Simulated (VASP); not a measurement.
# SiC (Cm) in VASP: notebook, part 3 of 3

VASP 6.6.1. The steps go on from the part before.

## (4) Single point, PBE (the part above a cut slid along it)

File INCAR:

```
PREC = Accurate
ENCUT = 520
EDIFF = 1E-7
ISMEAR = 0
SIGMA = 0.05
LREAL = F
LASPH = T
NELM = 100
ALGO = Normal
ISIF = 2
LWAVE = F
LCHARG = F
GGA = PE
NBANDS = 26
```

File KPOINTS:

```
regular mesh
0
Gamma
  10 10 3
```

File POSCAR:

```
SiC
1.0
   -3.0917664073      0.0000000000      0.0000000000
    1.5458832036     -2.6775482513      0.0000000000
   -3.8645534208      2.2312009578     10.1480423548
Si C
4 4
Direct
   -0.0883296036      1.0883296036      0.9060317656
    0.3283203964      0.6716796036      0.4060317656
    0.2033120631      0.7966879369      0.1560317656
   -0.2133379369      1.2133379369      0.6560317656
    0.5883629370      0.4116370630      0.0939682344
    0.1717129370      0.8282870630      0.5939682344
    0.0467046036      0.9532953964      0.3439682344
   -0.3699453964      1.3699453964      0.8439682344
```

Potentials or basis: VASP PAW PBE potentials, release 64 (Si, C).

Run with:

```console
> cat potpaw_PBE.64/Si/POTCAR potpaw_PBE.64/C/POTCAR > POTCAR
> mpirun -np 1 vasp_std > vasp.out
```

OUTCAR:

```text
PREC = Accurate
   ENCUT = 520
   EDIFF = 1E-7
   ISMEAR = 0
   LREAL = F
   LASPH = T
   NELM = 100
   ISIF = 2
   GGA = PE

 ion  position               nearest neighbor table
   1  0.912  0.088  0.906-   8 1.89   8 1.89   8 1.89   5 2.11   3 2.97   3 2.97   4 3.10   4 3.10
                             4 3.10
   2  0.328  0.672  0.406-   7 1.89   7 1.89   7 1.89   6 1.91   4 3.10   3 3.10   4 3.10   3 3.10
                             3 3.10   4 3.10
   3  0.203  0.797  0.156-   5 1.89   5 1.89   5 1.89   7 1.91   1 2.97   1 2.97   2 3.10   2 3.10
                             2 3.10
   4  0.787  0.213  0.656-   6 1.89   6 1.89   6 1.89   8 1.91   2 3.10   1 3.10   2 3.10   1 3.10
                             1 3.10   2 3.10
   5  0.588  0.412  0.094-   3 1.89   3 1.89   3 1.89   1 2.11
   6  0.172  0.828  0.594-   4 1.89   4 1.89   4 1.89   2 1.91
   7  0.047  0.953  0.344-   2 1.89   2 1.89   2 1.89   3 1.91
   8  0.630  0.370  0.844-   1 1.89   1 1.89   1 1.89   4 1.91

  LATTYP: Found a base centered monoclinic cell.
 ALAT       =     5.3550965025
 B/A-ratio  =     0.5773502692
 C/A-ratio  =     1.9023430471
 COS(beta)  =    -0.0876287798

  Lattice vectors:

 A1 = (  -1.5458832036,   2.6775482513,   0.0000000000)
 A2 = (  -3.0917664073,   0.0000000000,   0.0000000000)
 A3 = (   0.7730961901,  -0.4463472935,  10.1480423548)

Analysis of symmetry for initial positions (statically):
=====================================================================
 Subroutine PRICEL returns:
 Original cell was already a primitive cell.

 Routine SETGRP: Setting up the symmetry group for a
 base centered monoclinic supercell.

 Subroutine GETGRP returns: Found  2 space group operations
 (whereof  2 operations were pure point group operations)
 out of a pool of  4 trial point group operations.

The static configuration has the point symmetry C_1h.

Analysis of symmetry for dynamics (positions and initial velocities):
=====================================================================
 Subroutine PRICEL returns:
 Original cell was already a primitive cell.

 Routine SETGRP: Setting up the symmetry group for a
 base centered monoclinic supercell.

 Subroutine GETGRP returns: Found  2 space group operations
 (whereof  2 operations were pure point group operations)
 out of a pool of  4 trial point group operations.

The dynamic configuration has the point symmetry C_1h.

 Subroutine INISYM returns: Found  2 space group operations
 (whereof  2 operations are pure point group operations),
 and found     1 'primitive' translations

----------------------------------------------------------------------------------------

                                     Primitive cell

  volume of cell :      84.0091

  direct lattice vectors                    reciprocal lattice vectors
    -3.091766407  0.000000000  0.000000000    -0.323439700 -0.186737998 -0.082114360
     1.545883204 -2.677548251  0.000000000     0.000000000 -0.373475996  0.082114360
    -3.864553421  2.231200958 10.148042355     0.000000000  0.000000000  0.098541173

  length of vectors
     3.091766407  3.091766407 11.085837564     0.382396506  0.382396506  0.098541173

  position of ions in fractional coordinates (direct lattice)
     0.911670396  0.088329604  0.906031766
     0.328320396  0.671679604  0.406031766
[... 68 lines left out ...]
  0.300000  0.300000 -0.000000      2.000000
  0.400000  0.300000 -0.000000      4.000000
 [... further k-points ...]
   k-points           NKPTS =     86   k-points in BZ     NKDIM =     86   number of bands    NBANDS=     26
   number of dos      NEDOS =    301   number of ions     NIONS =      8
   total plane-waves  NPLWV =  48384
   dimension x,y,z NGX =    24 NGY =   24 NGZ =   84
   dimension x,y,z NGXF=    48 NGYF=   48 NGZF=  168
   ions per type =               4   4
   NGX,Y,Z   is equivalent  to a cutoff of  12.90, 12.90, 12.60 a.u.
   NGXF,Y,Z  is equivalent  to a cutoff of  25.81, 25.81, 25.19 a.u.
 SYSTEM =  unknown system
   PREC   = accura    normal or accurate (medium, high low for compatibility)
   ISTART =      0    job   : 0-new  1-cont  2-samecut
   ICHARG =      2    charge: 1-file 2-atom 10-const
   ISPIN  =      1    spin polarized calculation?
   LNONCOLLINEAR =      F non collinear calculations
   LSORBIT =      F    spin-orbit coupling
   LASPH  =      T    aspherical Exc in radial PAW
   ENCUT  =  520.0 eV  38.22 Ry    6.18 a.u.   5.75  5.75 20.61*2*pi/ulx,y,z
   NELM   =    100;   NELMIN=  2; NELMDL= -5     # of ELM steps
   EDIFF  = 0.1E-06   stopping-criterion for ELM
   LREAL  =      F    real-space projection
   EDIFFG = 0.1E-05   stopping-criterion for IOM
   NSW    =      0    number of steps for IOM
   IBRION =     -1    ionic relax: 0-MD 1-quasi-New 2-CG
   NFREE  =      0    steps in history (QN), initial steepest desc. (CG)
   ISIF   =      2    stress and relaxation
   ISYM   =      2    0-nonsym 1-usesym 2-fastsym
   POTIM  = 0.5000    time-step for ionic-motion
   TEBEG  =    0.0;   TEEND  =   0.0 temperature during run
   PSTRESS=    0.0 pullay stress
   NELECT =      32.0000    total number of electrons
   NUPDOWN=      -1.0000    fix difference up-down
   EMIN   =  10.00;   EMAX   =-10.00  energy-range for DOS
   EFERMI =   0.00;   METHOD = LEGACY
   ISMEAR =     0;   SIGMA  =   0.05  broadening in eV -4-tet -1-fermi 0-gaus
   EFERMI_NEDOS =   21; number of points for ismear=-14 and -15
   IALGO  =     38    algorithm
   IMIX   =      4    mixing-type and parameters
     AMIX     =   0.40;   BMIX     =  1.00
     AMIX_MAG =   1.60;   BMIX_MAG =  1.00
  volume/ion in A,a.u.               =      10.50        70.87
  Fermi-wavevector in a.u.,A,eV,Ry     =   1.186723  2.242582 19.161245  1.408312
  Thomas-Fermi vector in A             =   2.322890
   LORBIT       =      0    0 simple, 1 ext, 2 COOP (PROOUT), +10 PAW based schemes
   GGA     = PE    functional components
   LHFCALC =     F    Hartree Fock is set to
   AEXX    =    0.0000 exact exchange contribution
   IVDW    =     0    specifies the selected vdW correction
   LEPSILON=     F    determine dielectric tensor
   LRPA    =     F    only Hartree local field effects (RPA)
 non-spin polarized calculation
 Gauss-broadening in eV      SIGMA  =   0.05
  energy-cutoff  :      520.00
  volume of cell :       84.01
 maximum number of plane-waves:      2276
   NGX = 11   NGY = 11   NGZ = 41

 number of electron      32.0000001 magnetization

 Free energy of the ion-electron system (eV)
  ---------------------------------------------------
  ext. energy  EPLUGINS =         0.00000000
  ---------------------------------------------------
  free energy    TOTEN  =       -59.04838646 eV

  energy without entropy =      -59.04838646  energy(sigma->0) =      -59.04838646

 E-fermi :   8.7915     XC(G=0): -11.3139

 val. band max:        8.5437357508   @ k =   0.0000   0.0000   0.0000
 cond. band min:      10.2763983977   @ k =   0.3000   0.3000  -0.0000
 fundamental gap:      1.7326626469
 Fermi energy:         8.7915456278

 k-point     1 :       0.0000    0.0000    0.0000
  band No.  band energies     occupation
      1      -7.3391      2.00000
      2      -6.1842      2.00000
      3      -6.1150      2.00000
      4      -3.8251      2.00000
      5      -0.4292      2.00000
      6       3.6583      2.00000
[... 685 lines left out ...]
     25      17.5775      0.00000
     26      17.8295      0.00000

 [... further k-points ...]

------------------------ aborting loop because EDIFF is reached ----------------------------------------

  FORCE on cell =-STRESS in cart. coord.  units (eV):
  Direction    XX          YY          ZZ          XY          YZ          ZX
  --------------------------------------------------------------------------------------
  -------------------------------------------------------------------------------------
  Total       -1.5541433     -0.8846372      1.2021981      0.5798093      3.1428193     -5.4435230
  in kB      -29.6398087    -16.8713390     22.9276934     11.0578191     59.9382062   -103.8160234
  external PRESSURE =      -7.8611514 kB  Pullay stress =       0.0000000 kB

 VOLUME and BASIS-vectors are now :
 -----------------------------------------------------------------------------
  energy-cutoff  :      520.00
  volume of cell :       84.01
      direct lattice vectors                 reciprocal lattice vectors
    -3.091766407  0.000000000  0.000000000    -0.323439700 -0.186737998 -0.082114360
     1.545883204 -2.677548251  0.000000000     0.000000000 -0.373475996  0.082114360
    -3.864553421  2.231200958 10.148042355     0.000000000  0.000000000  0.098541173

 POSITION                                       TOTAL-FORCE (eV/Angst)
 -----------------------------------------------------------------------------------
     -6.18353      1.78503      9.19445         1.539102     -0.888601      0.486627
     -1.54588     -0.89252      4.12043        -0.016695      0.009639     -0.127598
     -0.00000     -1.78503      1.58342         0.067296     -0.038853      0.121637
     -4.63765      0.89252      6.65744         0.203127     -0.117275     -0.247886
     -1.54588     -0.89252      0.95359        -2.009287      1.160063     -0.132752
     -1.54588     -0.89252      6.02761         0.016330     -0.009428      0.093302
     -0.00000     -1.78503      3.49060        -0.158871      0.091724      0.167956
     -4.63765      0.89252      8.56463         0.358999     -0.207268     -0.361286
 -----------------------------------------------------------------------------------
    total drift:                               -0.000170      0.000098     -0.000123

  FREE ENERGIE OF THE ION-ELECTRON SYSTEM (eV)
  ---------------------------------------------------
  free  energy   TOTEN  =       -59.0483864570 eV

  energy  without entropy=      -59.0483864570  energy(sigma->0) =      -59.04838646
```

Wall time 88 s (1 thread of Intel Xeon 6975P-C (Granite Rapids), shared host); peak memory 0.28 GiB.

What came out:

```yaml
Free_energy: -59.0484 eV
Pressure: -0.8 GPa
Largest_force: 2.324 eV/Å
Band_gap_on_the_k_mesh: 1.73 eV (least direct gap 3.02 eV)
```

Forces in eV/Å, atoms in the order of the input:
```
Si   1.539 -0.889  0.487
Si  -0.017  0.010 -0.128
Si   0.067 -0.039  0.122
Si   0.203 -0.117 -0.248
C   -2.009  1.160 -0.133
C    0.016 -0.009  0.093
C   -0.159  0.092  0.168
C    0.359 -0.207 -0.361
```

Stress tensor (GPa, compression positive):
```
 -2.96   1.11 -10.38
  1.11  -1.69   5.99
-10.38   5.99   2.29
```

Levels at points of the mesh, in eV from the valence-band top:
```
           k point  band 13  band 14  band 15  band 16  band 17  band 18  band 19  band 20
(0.00, 0.00, 0.00)    -0.92    -0.64    -0.53     0.00     4.46     4.59     5.30     5.80
(0.50, 0.00, 0.00)    -2.86    -2.71    -1.95    -1.50     2.03     2.35     2.76     3.11
(0.50, 0.50, 0.00)    -2.91    -2.82    -1.64    -1.48     1.82     2.10     2.86     3.58
```

Caveat: the cell differs from its parent crystal (the part above a cut slid along it); the stress differs along the axes, from -3 to 2 GPa; forces of over 1 eV/Å act on the atoms, so gaps and moduli don't describe the material at rest. A k mesh can miss the band edges.

## (5) Overview

```csv
cell,gap on the mesh (eV),pressure (GPa),largest force (eV/Å)
"a = 3.092, b = 3.092, c = 10.187 Å, angles 94.4, 85.6, 120.0°, 8 atoms",1.22,-1.2,2.03
"a = 3.092, b = 3.092, c = 10.495 Å, angles 102.8, 77.2, 120.0°, 8 atoms",0.42,-1.6,1.09
"a = 3.092, b = 3.092, c = 11.086 Å, angles 110.4, 69.6, 120.0°, 8 atoms",1.73,-0.8,2.32
```

Alike in all rows: task single point; level PBE; potentials or basis VASP PAW PBE potentials, release 64 (Si, C); no spin polarisation; k mesh 10 × 10 × 3; cutoff (eV) 520; smearing gaussian 0.05 eV.

Caveats: forces of over 1 eV/Å act on the atoms, so gaps and moduli don't describe the material at rest; the stress differs along the axes, from -7 to 4 GPa (at least some runs); semilocal functionals underestimate gaps, and a narrow one can read as zero (at least some runs); the stress differs along the axes, from -3 to 2 GPa (at least some runs).

Absolute energies hang on the potentials; compare differences alone.
